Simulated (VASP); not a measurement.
The system is AlN.

```
CELL_PARAMETERS angstrom
3.10669 -0.09103 0.00000
-1.63218 2.73599 0.00000
0.00000 0.00000 4.97859
ATOMIC_POSITIONS crystal
Al 0.33638 0.66677 0.99668
Al 0.66362 0.33323 0.49668
N 0.34325 0.66762 0.37832
N 0.65675 0.33238 0.87832
```

This cell differs from its parent crystal: shear xy strain -5.9%.

Base run:

```yaml
Program: VASP 6.6.1
Functional: r2SCAN
Potentials_or_basis: VASP PAW PBE potentials, release 64 (Al, N)
Cutoff: 520 eV
k_mesh: 12 × 12 × 6
Occupations: gaussian, width 0.01 eV
Spin: no spin polarisation
```

Its results: band gap on the k mesh 4.89 eV; pressure -0.4 GPa; largest force 0.004 eV/Å.

**Question.** The run is repeated on the same cell with these changes: functional from r2SCAN to PBE; occupations from gaussian, width 0.01 eV to fermi-dirac, width 0.02 eV. What comes out?

**Answer.** Band gap on the k mesh 4.22 eV; pressure 4.4 GPa; largest force 0.035 eV/Å.

Caveats: the PAW data sets were made with another functional, which shifts forces and pressure a little (at least some runs); the cell stands under pressure (at least some runs).

A k mesh can miss the band edges.

Wall times with 4 atoms in the input: PBE single point, 2.1 min; r2SCAN single point, 7.5 min. They ran on one MPI rank of AMD EPYC 9R45 (Zen 5). Launch command: `mpirun -np 1 vasp_std > vasp.out`. This isn't a like-for-like benchmark. The hosts were shared with other jobs, which can slow a run.
